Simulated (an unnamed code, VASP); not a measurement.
**Two plane-wave programs on SiO2**

Contents of INCAR:

```
PREC = Accurate ; ENCUT = 520
EDIFF = 1E-6 ; ISMEAR = 0
SIGMA = 0.05 ; LREAL = F
LASPH = T ; NELM = 100
ALGO = Normal ; ISIF = 2
LWAVE = F ; LCHARG = F
GGA = CA ; NBANDS = 25
```

The input KPOINTS:

```
regular mesh
0
Gamma
  6 6 8
```

Contents of POSCAR:

```
SiO2
1.0
    4.0554000000      0.0000000000      0.0000000000
    0.0000000000      4.0554000000      0.0000000000
    0.0000000000      0.0000000000      2.8529000000
Si O
2 4
Direct
    0.5000000000      0.5000000000      0.5000000000
    0.0000000000      0.0000000000      0.0000000000
    0.6944252994      0.6944252994      0.0000000000
    0.1944252994      0.8055747006      0.5000000000
    0.3055747006      0.3055747006      0.0000000000
    0.8055747006      0.1944252994      0.5000000000
```

Input for the unnamed code:

```yaml
crystal:
  lattice:
    - [4.0554, 0.0, 0.0]
    - [0.0, 4.0554, 0.0]
    - [0.0, 0.0, 2.8529]
  atoms:
    - { symbol: Si, position: [0.5, 0.5, 0.5] }
    - { symbol: Si, position: [0.0, 0.0, 0.0] }
    - { symbol: O, position: [0.6944252994, 0.6944252994, 0.0] }
    - { symbol: O, position: [0.1944252994, 0.8055747006, 0.5] }
    - { symbol: O, position: [0.3055747006, 0.3055747006, 0.0] }
    - { symbol: O, position: [0.8055747006, 0.1944252994, 0.5] }
basis:
  ecutwfc: 520.0
kpoints:
  mp_grid: { grid: [6, 6, 8] }
hamiltonian:
  xc: lda
  pseudopotentials: { kind: paw, paw: { folder: soft_1 } }
scf:
  occupations: { method: gaussian, width: 0.05 }
output:
  forces: true
  stress: true
  eigenvalues: true
  write_density: true
  write_potential: true
  elf: true
  volumetric_format: npy
```

Alike in both runs: task single point; functional LDA; k mesh 6 × 6 × 8; occupations gaussian, width 0.05 eV; no spin polarisation.

```csv
,VASP,unnamed code
version,VASP 6.6.1,unnamed code
potentials or method,"VASP PAW LDA potentials, release 64 (Si, O), cutoff 520 eV","scalar-relativistic, plane waves, PAW"
valence electrons in the cell,32,32
```

VASP gave:

* gap on the k mesh at the Fermi level (eV): 5.06
* least direct gap on the mesh (eV): 5.06
* pressure (GPa): -7.9
* traceless stress, the component that is largest in VASP (GPa): -26.14
* rms of the force components (eV/Å): 0.189

Question: What did the unnamed code give for the same quantities?

Answer: gap on the k mesh at the Fermi level (eV): 5.06; least direct gap on the mesh (eV): 5.06; pressure (GPa): -8.8; traceless stress, the component that is largest in VASP (GPa): -26.33; rms of the force components (eV/Å): 0.192.

LDA's correlation is that of Perdew and Zunger in VASP and of Perdew and Wang (1992) in the unnamed code. Atom by atom the forces differ by 0.003 eV/Å (rms over components).

Cost of the runs:

- unnamed code: 5.5 s of wall time on 2 threads of an Arm Neoverse N1, started by `dft run input.yaml --threads 2 --pin off --max-ram 4096MiB --backend cpu --events-out ev --progress --plain --runs-dir out`.

Each run was timed once on a host shared with other jobs, which can slow it. A time includes anything else that the run computed. The unnamed code was a development build. These times show the scale of the cost.
